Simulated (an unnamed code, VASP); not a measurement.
## BP: VASP beside the unnamed code

```
B P
1.0
     0.01134    2.26900    2.26900
     2.26900    0.01134    2.26900
     2.28035    2.28035    0.00000
B P
1 1
Direct
  0.00000 0.00000 0.00000
  0.25000 0.25000 0.25000
```

Alike in both runs: task single point; functional PBE; k mesh 8 × 8 × 8; occupations fermi-dirac, width 0.05 eV; no spin polarisation.

|  | VASP | unnamed code |
| --- | --- | --- |
| version | VASP 6.6.1 | unnamed code |
| potentials or method | VASP PAW PBE potentials, release 64 (B, P), cutoff 500 eV | plane waves, PAW |
| valence electrons in the cell | 8 | 8 |

```tsv
	VASP	unnamed code	unnamed code less VASP
pressure (GPa)	0.9	1.2	+0.21
traceless stress, the component that is largest in VASP (GPa)	-2.06	-2.06	+0.002
```

The functional is the same, so the differences come from potentials, cutoffs and numerics. The unnamed code's warnings: stress scf threshold loose.
